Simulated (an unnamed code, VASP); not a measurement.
# CoSiGe3 in VASP and in the unnamed code

```
Co Si Ge
1.0
     3.36887    0.00000    0.00000
     0.00000    3.36887    0.00000
     0.00000    0.00000    7.68200
Co Si Ge
1 1 3
Cartesian
  0.0000 0.0000 3.8410
  1.6844 1.6844 0.0000
  1.6844 1.6844 2.5484
  1.6844 1.6844 5.1335
  0.0000 0.0000 0.0000
```

Alike in both runs: functional PBE; k mesh 12 × 12 × 6; occupations gaussian, width 0.1 eV; collinear spin.

The unnamed code relaxed the structure, and its values are those at the end. VASP's run is a single point on that final structure, the one shown.

|  | VASP | unnamed code |
| --- | --- | --- |
| version | VASP 6.6.1 | unnamed code |
| potentials or method | VASP PAW PBE potentials, release 64 (Co, Si, Ge_d) | scalar-relativistic, plane waves, PAW |
| plane-wave cutoff (eV) | 520 | 420 |
| valence electrons in the cell | 55 | 63 |

|  | VASP | unnamed code | unnamed code less VASP |
| --- | --- | --- | --- |
| gap on the k mesh at the Fermi level (eV) | none | none | - |
| pressure (GPa) | -1.4 | 0.0 | +1.44 |
| net moment per atom (μB) | 0.15 | 0.16 | +0.008 |
| size of the moment on the site where the two differ most (μB) | 0.79 | 0.84 | +0.050 |

Site moments also hang on the region over which each program counts them. A gap of «none» marks a metal or a gap that the smearing closes. The functional is the same, so the differences come from potentials, cutoffs and numerics. VASP's potentials hold 55 valence electrons a cell and the unnamed code's 63, so a difference there can come from the potentials and not from the codes.

Run times:

- unnamed code: 6.9 min of wall time on 1 thread of an Intel Xeon at 2.5 GHz (Skylake/Cascade Lake), started by `dft run input.yaml --threads 1 --pin off --max-ram 2560MiB --backend cpu --events-out ev --progress --plain --runs-dir out`.

Each time is that of a single run on a shared host, so it is rough. The unnamed code's time covers its whole relaxation, of 4 steps. The unnamed code was a development build. These times show the scale of the cost.
